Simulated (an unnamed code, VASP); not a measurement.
## Two plane-wave programs on C

The input INCAR:

```
SYSTEM = C
  ALGO = Normal
  EDIFF = 1E-6
  ENCUT = 520
  ISIF = 2
  ISMEAR = 0
  LASPH = .TRUE.
  LCHARG = .FALSE.
  LREAL = .FALSE.
  LWAVE = .FALSE.
  NBANDS = 26
  NELM = 100
  PREC = Accurate
  SIGMA = 0.05
```

Contents of KPOINTS:

```
k-points
0
G
  12 12 4
  0 0 0
```

POSCAR

```
C
1.0
    2.4896249417      0.0000000000      0.0000000000
   -1.2448124708      2.1560784454      0.0000000000
    0.0000000000      0.0000000000      8.2142660865
C
8
Direct
    0.0000000000      0.0000000000      0.0943974049
    0.0000000000      0.0000000000      0.5943974049
    0.0000000000      0.0000000000      0.4056025951
    0.0000000000      0.0000000000      0.9056025951
    0.3333333333      0.6666666667      0.1544085368
    0.6666666667      0.3333333333      0.6544085368
    0.3333333333      0.6666666667      0.3455914632
    0.6666666667      0.3333333333      0.8455914632
```

Input for the unnamed code:

```yaml
crystal:
  lattice:
    - [2.4896249417, 0.0, 0.0]
    - [-1.2448124708, 2.1560784454, 0.0]
    - [0.0, 0.0, 8.2142660865]
  atoms:
    - { symbol: C, position: [0.0, 0.0, 0.0943974049] }
    - { symbol: C, position: [0.0, 0.0, 0.5943974049] }
    - { symbol: C, position: [0.0, 0.0, 0.4056025951] }
    - { symbol: C, position: [0.0, 0.0, 0.9056025951] }
    - { symbol: C, position: [0.3333333333, 0.6666666667, 0.1544085368] }
    - { symbol: C, position: [0.6666666667, 0.3333333333, 0.6544085368] }
    - { symbol: C, position: [0.3333333333, 0.6666666667, 0.3455914632] }
    - { symbol: C, position: [0.6666666667, 0.3333333333, 0.8455914632] }
basis:
  ecutwfc: 520.0
kpoints:
  mp_grid: { grid: [12, 12, 4] }
hamiltonian:
  xc: lda
  pseudopotentials: { kind: paw, paw: { folder: soft_1 } }
scf:
  occupations: { method: gaussian, width: 0.05 }
output:
  forces: true
  stress: true
  eigenvalues: true
```

Change from the starting cell: mode 21 frozen in at +0.012 Å, strain +e along z and -e/2 along x and y +0.0000.

Alike in both runs: task single point; functional LDA; k mesh 12 × 12 × 4; occupations gaussian, width 0.05 eV; no spin polarisation.

|  | VASP | unnamed code |
| --- | --- | --- |
| version | VASP 6.6.1 | unnamed code |
| potentials or method | VASP PAW LDA potentials, release 64 (C), cutoff 520 eV | scalar-relativistic, plane waves, PAW |
| valence electrons in the cell | 32 | 32 |

|  | VASP | unnamed code | unnamed code less VASP |
| --- | --- | --- | --- |
| gap on the k mesh at the Fermi level (eV) | 4.43 | 4.44 | +0.012 |
| least direct gap on the mesh (eV) | 5.01 | 5.01 | -0.002 |
| pressure (GPa) | 2.1 | 0.4 | -1.71 |
| traceless stress, the component that is largest in VASP (GPa) | -0.95 | -0.83 | +0.121 |
| rms of the force components (eV/Å) | 0.455 | 0.451 | -0.0042 |

LDA's correlation is that of Perdew and Zunger in VASP and of Perdew and Wang (1992) in the unnamed code. Atom by atom the forces differ by 0.004 eV/Å (rms over components).

Cost of the runs:

|  | unnamed code | VASP |
| --- | --- | --- |
| wall time | 4.2 s | not given |
| run on | 2 threads | 1 core |
| processor | Arm Neoverse N1 | Intel Xeon Platinum 8259CL (Skylake/Cascade Lake) |
| launch command | `dft run input.yaml --threads 2 --pin off --max-ram 4096MiB --backend cpu --events-out ev --progress --plain --runs-dir out` | `mpirun -np 1 vasp_std > vasp.out` |

Each run was timed once on a shared host, so it is rough. A run may also have computed things that aren't shown. The unnamed code was a development build. These times show the scale of the cost.
